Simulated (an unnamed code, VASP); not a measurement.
BAs: VASP beside the unnamed code

INCAR

```
PREC = Accurate ; ENCUT = 560
EDIFF = 1E-6 ; ISMEAR = 0
SIGMA = 0.1 ; LREAL = False
LASPH = True ; NELM = 120
ALGO = Normal ; ISIF = 2
LWAVE = False ; LCHARG = False
GGA = PE ; NBANDS = 26
GGA_COMPAT = False
```

Contents of KPOINTS:

```
Automatic mesh
0
Gamma
  8 8 8
```

File POSCAR:

```
BAs
1.0
   -1.6795627700      1.6795627700      5.8181759100
    1.6795627700     -1.6795627700      5.8181759100
    1.6795627700      1.6795627700     -5.8181759100
B As
2 2
Direct
    0.8333333400      0.8333333400      0.0000000000
    0.5833333400      0.0833333400      0.5000000000
    0.6666666600      0.6666666600      0.0000000000
    0.4166666600      0.9166666600      0.5000000000
```

Input for the unnamed code:

```yaml
crystal:
  lattice:
    - [-1.67956277, 1.67956277, 5.81817591]
    - [1.67956277, -1.67956277, 5.81817591]
    - [1.67956277, 1.67956277, -5.81817591]
  atoms:
    - { symbol: B, position: [0.83333334, 0.83333334, 0.0] }
    - { symbol: B, position: [0.58333334, 0.08333334, 0.5] }
    - { symbol: As, position: [0.66666666, 0.66666666, 0.0] }
    - { symbol: As, position: [0.41666666, 0.91666666, 0.5] }
basis:
  ecutwfc: 420
kpoints:
  mp_grid: { grid: [8, 8, 8] }
hamiltonian:
  xc: pbe
scf:
  occupations: { method: gaussian, width: 0.1 }
  lower_state_search: "off"
output:
  forces: true
  stress: true
  eigenvalues: true
```

Alike in both runs: task single point; functional PBE; k mesh 8 × 8 × 8; occupations gaussian, width 0.1 eV; no spin polarisation.

|  | VASP | unnamed code |
| --- | --- | --- |
| version | VASP 6.6.1 | unnamed code |
| potentials or method | VASP PAW PBE potentials, release 64 (B, As_d) | scalar-relativistic, plane waves, PAW |
| plane-wave cutoff (eV) | 560 | 420 |
| valence electrons in the cell | 36 | 36 |

VASP gave:

```
gap on the k mesh at the Fermi level (eV)                     : none
pressure (GPa)                                                : 5.4
traceless stress, the component that is largest in VASP (GPa) : 5.28
rms of the force components (eV/Å)                            : 0.440
```

**Question.** What did the unnamed code give for the same quantities?

**Answer.** gap on the k mesh at the Fermi level (eV): none; pressure (GPa): 5.6; traceless stress, the component that is largest in VASP (GPa): 5.41; rms of the force components (eV/Å): 0.440.

Atom by atom the forces differ by 0.001 eV/Å (rms over components). A gap of «none» marks a metal or a gap that the smearing closes. With one functional, cell and mesh, what is left measures potentials, basis and numerics.

Time and hardware:

|  | VASP | unnamed code |
| --- | --- | --- |
| wall time | not given | 6.9 s |
| run on | 1 core | 1 thread |
| processor | Intel Xeon Platinum 8259CL (Skylake/Cascade Lake) | Intel Xeon Platinum 8259CL (Skylake/Cascade Lake) |
| launch command | `mpirun -np 1 vasp_std > vasp.out` | `dft run input.yaml --threads 1 --pin off --max-ram 2560MiB --backend cpu --events-out ev --progress --plain --runs-dir out` |

Each run was timed once on a shared host, so it is rough. A time includes anything else that the run computed. The unnamed code was a development build.
